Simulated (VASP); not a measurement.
# HfSi3O8 (P-4m2) in VASP: single point with PBE

Aim: the single point of HfSi3O8 with PBE.

All numbers are computed with VASP 6.6.1; they aren't measurements. Logs are shortened: lines on timing, memory, paths and dates and some standing lists are left out, and cuts for length are marked.

### 1 The cell of the first run

The structure is tetragonal, space group P-4m2 (No. 115). The conventional cell has a = 5.500 Å, b = 5.500 Å, c = 7.989 Å, α = 90.00°, β = 90.00°, γ = 90.00°. Hf (site symmetry -4m2) has 4 O at 1.93 Å within 2.6 Å. Within 2.2 Å of Si (site symmetry 2mm) lie 4 O at 1.62 to 1.63 Å. Si (site symmetry -4m2) has 4 O at 1.63 Å within 2.2 Å. Within 2.2 Å of O (site symmetry m) lie 1 Si at 1.62 Å and 1 Hf at 1.93 Å. Within 2.2 Å of O (site symmetry m) lie 2 Si at 1.63 Å.

### 2 Single point, PBE

The input, INCAR:

```
SYSTEM = HfSi3O8
PREC = Accurate ; ENCUT = 600
EDIFF = 1E-6 ; ISMEAR = 0
SIGMA = 0.01 ; LREAL = .FALSE.
LASPH = .TRUE. ; NELM = 120
ALGO = Normal ; ISIF = 2
LWAVE = .FALSE. ; LCHARG = .TRUE.
GGA = PE ; LELF = .TRUE.
LVHAR = .TRUE. ; NBANDS = 47
GGA_COMPAT = .FALSE.
```

The input, KPOINTS:

```
regular mesh
0
G
  4 4 4
  0 0 0
```

The input, POSCAR:

```
HfSi3O8
1.0
    5.5004949620      0.0000000000      0.0000000000
    0.0000000000      5.5004949620      0.0000000000
    0.0000000000      0.0000000000      7.9892751036
Hf Si O
1 3 8
Direct
    0.0000000000      0.0000000000      0.5000000000
    0.5000000000      0.0000000000      0.7792926061
    0.0000000000      0.5000000000      0.2207073939
    0.5000000000      0.5000000000      0.0000000000
    0.7337048498      0.0000000000      0.6565877698
    0.2491005717      0.5000000000      0.1091200836
    0.2662951502      0.0000000000      0.6565877698
    0.7508994283      0.5000000000      0.1091200836
    0.0000000000      0.2662951502      0.3434122302
    0.5000000000      0.7508994283      0.8908799164
    0.0000000000      0.7337048498      0.3434122302
    0.5000000000      0.2491005717      0.8908799164
```

Potentials or basis: VASP PAW PBE potentials, release 64 (Hf_pv, Si, O).

Launch:

```console
$ cat potpaw_PBE.64/Hf_pv/POTCAR potpaw_PBE.64/Si/POTCAR potpaw_PBE.64/O/POTCAR > POTCAR
$ mpirun -np 1 vasp_std > vasp.out
```

OUTCAR:

```text
SYSTEM = HfSi3O8
   PREC = Accurate
   ENCUT = 600
   EDIFF = 1E-6
   ISMEAR = 0
   LREAL = .FALSE.
   LASPH = .TRUE.
   NELM = 120
   ISIF = 2
   GGA = PE

 ion  position               nearest neighbor table
   1  0.000  0.000  0.500-   5 1.93   7 1.93   9 1.93  11 1.93
   2  0.500  0.000  0.779-   5 1.62   7 1.62  10 1.63  12 1.63
   3  0.000  0.500  0.221-   9 1.62  11 1.62   6 1.63   8 1.63
   4  0.500  0.500  0.000-   6 1.63   8 1.63  10 1.63  12 1.63
   5  0.734  0.000  0.657-   2 1.62   1 1.93
   6  0.249  0.500  0.109-   4 1.63   3 1.63
   7  0.266  0.000  0.657-   2 1.62   1 1.93
   8  0.751  0.500  0.109-   4 1.63   3 1.63
   9  0.000  0.266  0.343-   3 1.62   1 1.93
  10  0.500  0.751  0.891-   4 1.63   2 1.63
  11  0.000  0.734  0.343-   3 1.62   1 1.93
  12  0.500  0.249  0.891-   4 1.63   2 1.63

  LATTYP: Found a simple tetragonal cell.
 ALAT       =     5.5004949620
 C/A-ratio  =     1.4524647616

  Lattice vectors:

 A1 = (   5.5004949620,   0.0000000000,   0.0000000000)
 A2 = (   0.0000000000,   5.5004949620,   0.0000000000)
 A3 = (   0.0000000000,   0.0000000000,   7.9892751036)

Analysis of symmetry for initial positions (statically):
=====================================================================
 Subroutine PRICEL returns:
 Original cell was already a primitive cell.

 Routine SETGRP: Setting up the symmetry group for a
 simple tetragonal supercell.

 Subroutine GETGRP returns: Found  8 space group operations
 (whereof  8 operations were pure point group operations)
 out of a pool of 16 trial point group operations.

The static configuration has the point symmetry D_2d.

Analysis of symmetry for dynamics (positions and initial velocities):
=====================================================================
 Subroutine PRICEL returns:
 Original cell was already a primitive cell.

 Routine SETGRP: Setting up the symmetry group for a
 simple tetragonal supercell.

 Subroutine GETGRP returns: Found  8 space group operations
 (whereof  8 operations were pure point group operations)
 out of a pool of 16 trial point group operations.

The dynamic configuration has the point symmetry D_2d.

 Subroutine INISYM returns: Found  8 space group operations
 (whereof  8 operations are pure point group operations),
 and found     1 'primitive' translations

----------------------------------------------------------------------------------------

                                     Primitive cell

  volume of cell :     241.7191

  direct lattice vectors                    reciprocal lattice vectors
     5.500494962  0.000000000  0.000000000     0.181801821  0.000000000  0.000000000
     0.000000000  5.500494962  0.000000000     0.000000000  0.181801821  0.000000000
     0.000000000  0.000000000  7.989275104     0.000000000  0.000000000  0.125167801

  length of vectors
     5.500494962  5.500494962  7.989275104     0.181801821  0.181801821  0.125167801

  position of ions in fractional coordinates (direct lattice)
     0.000000000  0.000000000  0.500000000
     0.500000000  0.000000000  0.779292606
     0.000000000  0.500000000  0.220707394
     0.500000000  0.500000000  0.000000000
     0.733704850  0.000000000  0.656587770
     0.249100572  0.500000000  0.109120084
     0.266295150  0.000000000  0.656587770
     0.750899428  0.500000000  0.109120084
     0.000000000  0.266295150  0.343412230
     0.500000000  0.750899428  0.890879916
     0.000000000  0.733704850  0.343412230
     0.500000000  0.249100572  0.890879916

  ion indices of the primitive-cell ions
   primitive index   ion index
                 1           1
                 2           2
                 3           3
                 4           4
                 5           5
                 6           6
                 7           7
                 8           8
                 9           9
                10          10
                11          11
                12          12

----------------------------------------------------------------------------------------

 KPOINTS: regular mesh

Automatic generation of k-mesh.
 Grid dimensions read from file:
 generate k-points for:    4    4    4

 Generating k-lattice:

  Cartesian coordinates                     Fractional coordinates (reciprocal lattice)
     0.045450455  0.000000000  0.000000000     0.250000000  0.000000000  0.000000000
     0.000000000  0.045450455  0.000000000     0.000000000  0.250000000  0.000000000
     0.000000000  0.000000000  0.031291950     0.000000000  0.000000000  0.250000000

  Length of vectors
     0.045450455  0.045450455  0.031291950

  Shift w.r.t. Gamma in fractional coordinates (k-lattice)
     0.000000000  0.000000000  0.000000000

 Subroutine IBZKPT returns following result:
 ===========================================

 Found     18 irreducible k-points:

 Following reciprocal coordinates:
            Coordinates               Weight
  0.000000  0.000000  0.000000      1.000000
  0.250000  0.000000  0.000000      4.000000
  0.500000  0.000000  0.000000      2.000000
  0.250000  0.250000  0.000000      4.000000
  0.500000  0.250000  0.000000      4.000000
  0.500000  0.500000  0.000000      1.000000
[... 10 lines left out ...]
  0.500000  0.250000  0.500000      4.000000
  0.500000  0.500000  0.500000      1.000000
   k-points           NKPTS =     18   k-points in BZ     NKDIM =     18   number of bands    NBANDS=     47
   number of dos      NEDOS =    301   number of ions     NIONS =     12
   total plane-waves  NPLWV = 147456
   dimension x,y,z NGX =    48 NGY =   48 NGZ =   64
   dimension x,y,z NGXF=    96 NGYF=   96 NGZF=  128
   ions per type =               1   3   8
   NGX,Y,Z   is equivalent  to a cutoff of  14.51, 14.51, 13.32 a.u.
   NGXF,Y,Z  is equivalent  to a cutoff of  29.01, 29.01, 26.64 a.u.
 SYSTEM =  HfSi3O8
   PREC   = accura    normal or accurate (medium, high low for compatibility)
   ISTART =      0    job   : 0-new  1-cont  2-samecut
   ICHARG =      2    charge: 1-file 2-atom 10-const
   ISPIN  =      1    spin polarized calculation?
   LNONCOLLINEAR =      F non collinear calculations
   LSORBIT =      F    spin-orbit coupling
   LASPH  =      T    aspherical Exc in radial PAW
   ENCUT  =  600.0 eV  44.10 Ry    6.64 a.u.  10.99 10.99 15.96*2*pi/ulx,y,z
   NELM   =    120;   NELMIN=  2; NELMDL= -5     # of ELM steps
   EDIFF  = 0.1E-05   stopping-criterion for ELM
   LREAL  =      F    real-space projection
[... 7 lines left out ...]
   TEBEG  =    0.0;   TEEND  =   0.0 temperature during run
   PSTRESS=    0.0 pullay stress
   NELECT =      70.0000    total number of electrons
   NUPDOWN=      -1.0000    fix difference up-down
   EMIN   =  10.00;   EMAX   =-10.00  energy-range for DOS
   EFERMI =   0.00;   METHOD = LEGACY
   ISMEAR =     0;   SIGMA  =   0.01  broadening in eV -4-tet -1-fermi 0-gaus
   EFERMI_NEDOS =   21; number of points for ismear=-14 and -15
   IALGO  =     38    algorithm
   IMIX   =      4    mixing-type and parameters
     AMIX     =   0.40;   BMIX     =  1.00
     AMIX_MAG =   1.60;   BMIX_MAG =  1.00
  volume/ion in A,a.u.               =      20.14       135.93
  Fermi-wavevector in a.u.,A,eV,Ry     =   1.083105  2.046772 15.961217  1.173116
  Thomas-Fermi vector in A             =   2.219163
   LORBIT       =      0    0 simple, 1 ext, 2 COOP (PROOUT), +10 PAW based schemes
   GGA     = PE    functional components
   LHFCALC =     F    Hartree Fock is set to
   AEXX    =    0.0000 exact exchange contribution
   IVDW    =     0    specifies the selected vdW correction
   LEPSILON=     F    determine dielectric tensor
   LRPA    =     F    only Hartree local field effects (RPA)
 non-spin polarized calculation
 Gauss-broadening in eV      SIGMA  =   0.01
  energy-cutoff  :      600.00
  volume of cell :      241.72
 maximum number of plane-waves:      8112
 NGX is ok and might be reduce to    48
   NGX = 21   NGY = 21   NGZ = 31

 number of electron      69.9999988 magnetization

 Free energy of the ion-electron system (eV)
  ---------------------------------------------------
  ext. energy  EPLUGINS =         0.00000000
  ---------------------------------------------------
  free energy    TOTEN  =      -100.73909174 eV

  energy without entropy =     -100.73909174  energy(sigma->0) =     -100.73909174

 E-fermi :  -1.4842     XC(G=0):  -7.0537

 val. band max:       -1.5965772391   @ k =   0.5000   0.0000   0.5000
 cond. band min:       3.0641217000   @ k =   0.0000   0.0000   0.0000
 fundamental gap:      4.6606989390
 Fermi energy:        -1.4841646959

 k-point     1 :       0.0000    0.0000    0.0000
  band No.  band energies     occupation
      1     -30.4559      2.00000
      2     -30.4559      2.00000
      3     -30.4298      2.00000
      4     -20.6254      2.00000
      5     -19.7622      2.00000
      6     -19.0820      2.00000
[... 39 lines left out ...]
     46       7.6623      0.00000
     47       7.9884      0.00000

 k-point     2 :       0.2500    0.0000    0.0000
  band No.  band energies     occupation
      1     -30.4570      2.00000
      2     -30.4559      2.00000
      3     -30.4294      2.00000
      4     -20.5471      2.00000
      5     -19.8050      2.00000
      6     -19.2570      2.00000
[... 39 lines left out ...]
     46       7.9597      0.00000
     47       8.0273      0.00000

 k-point     3 :       0.5000    0.0000    0.0000
  band No.  band energies     occupation
      1     -30.4580      2.00000
      2     -30.4559      2.00000
      3     -30.4290      2.00000
      4     -20.4427      2.00000
      5     -19.8904      2.00000
      6     -19.3416      2.00000
[... 39 lines left out ...]
     46       7.6173      0.00000
     47       7.9671      0.00000

 k-point     4 :       0.2500    0.2500    0.0000
  band No.  band energies     occupation
      1     -30.4569      2.00000
      2     -30.4569      2.00000
      3     -30.4290      2.00000
      4     -20.4590      2.00000
      5     -19.8153      2.00000
      6     -19.4484      2.00000
[... 639 lines left out ...]
     46       7.6470      0.00000
     47       7.8044      0.00000

 k-point    17 :       0.5000    0.2500    0.5000
  band No.  band energies     occupation
      1     -30.4579      2.00000
      2     -30.4569      2.00000
      3     -30.4286      2.00000
      4     -20.3336      2.00000
      5     -19.8756      2.00000
      6     -19.5764      2.00000
[... 39 lines left out ...]
     46       7.6039      0.00000
     47       8.1927      0.00000

 k-point    18 :       0.5000    0.5000    0.5000
  band No.  band energies     occupation
      1     -30.4579      2.00000
      2     -30.4579      2.00000
      3     -30.4282      2.00000
      4     -20.1292      2.00000
      5     -19.8618      2.00000
      6     -19.8618      2.00000
[... 39 lines left out ...]
     46       7.5902      0.00000
     47       7.6270      0.00000

------------------------ aborting loop because EDIFF is reached ----------------------------------------

  FORCE on cell =-STRESS in cart. coord.  units (eV):
  Direction    XX          YY          ZZ          XY          YZ          ZX
  --------------------------------------------------------------------------------------
  -------------------------------------------------------------------------------------
  Total       -0.5713403     -0.5713403     -0.7067072      0.0000000      0.0000000      0.0000000
  in kB       -3.7869933     -3.7869933     -4.6842402      0.0000000      0.0000000      0.0000000
  external PRESSURE =      -4.0860756 kB  Pullay stress =       0.0000000 kB

 VOLUME and BASIS-vectors are now :
 -----------------------------------------------------------------------------
  energy-cutoff  :      600.00
  volume of cell :      241.72
      direct lattice vectors                 reciprocal lattice vectors
     5.500494962  0.000000000  0.000000000     0.181801821  0.000000000  0.000000000
     0.000000000  5.500494962  0.000000000     0.000000000  0.181801821  0.000000000
     0.000000000  0.000000000  7.989275104     0.000000000  0.000000000  0.125167801

 POSITION                                       TOTAL-FORCE (eV/Angst)
 -----------------------------------------------------------------------------------
      0.00000      0.00000      3.99464        -0.000000     -0.000000     -0.000000
      2.75025      0.00000      6.22598        -0.000000     -0.000000      0.035390
      0.00000      2.75025      1.76329        -0.000000     -0.000000     -0.035390
      2.75025      2.75025      0.00000        -0.000000     -0.000000     -0.000000
      4.03574      0.00000      5.24566         0.154810     -0.000000     -0.124966
      1.37018      2.75025      0.87179        -0.005798     -0.000000      0.002312
      1.46476      0.00000      5.24566        -0.154810     -0.000000     -0.124966
      4.13032      2.75025      0.87179         0.005798     -0.000000      0.002312
      0.00000      1.46476      2.74361        -0.000000     -0.154810      0.124966
      2.75025      4.13032      7.11748        -0.000000      0.005798     -0.002312
      0.00000      4.03574      2.74361        -0.000000      0.154810      0.124966
      2.75025      1.37018      7.11748        -0.000000     -0.005798     -0.002312
 -----------------------------------------------------------------------------------
    total drift:                                0.000000     -0.000000      0.000000

  FREE ENERGIE OF THE ION-ELECTRON SYSTEM (eV)
  ---------------------------------------------------
  free  energy   TOTEN  =      -100.7390917373 eV

  energy  without entropy=     -100.7390917373  energy(sigma->0) =     -100.73909174
```

It took 5.1 min on 1 thread of Oxide Virtual Turin-like, shared host; peak memory 0.47 GiB.

What came out:

```
Free energy            : -100.7391 eV
Pressure               : -0.4 GPa
Largest force          : 0.199 eV/Å
Band gap on the k mesh : 4.66 eV (least direct gap 4.70 eV)
```

Forces on the atoms (eV/Å):
```
Hf   0.000  0.000  0.000
Si   0.000  0.000  0.035
Si   0.000  0.000 -0.035
Si   0.000  0.000  0.000
O    0.155  0.000 -0.125
O   -0.006  0.000  0.002
O   -0.155  0.000 -0.125
O    0.006  0.000  0.002
O    0.000 -0.155  0.125
O    0.000  0.006 -0.002
O    0.000  0.155  0.125
O    0.000 -0.006 -0.002
```

Caveat: spin-orbit coupling is left out, which moves the levels of the heavy elements. A k mesh can miss the band edges.
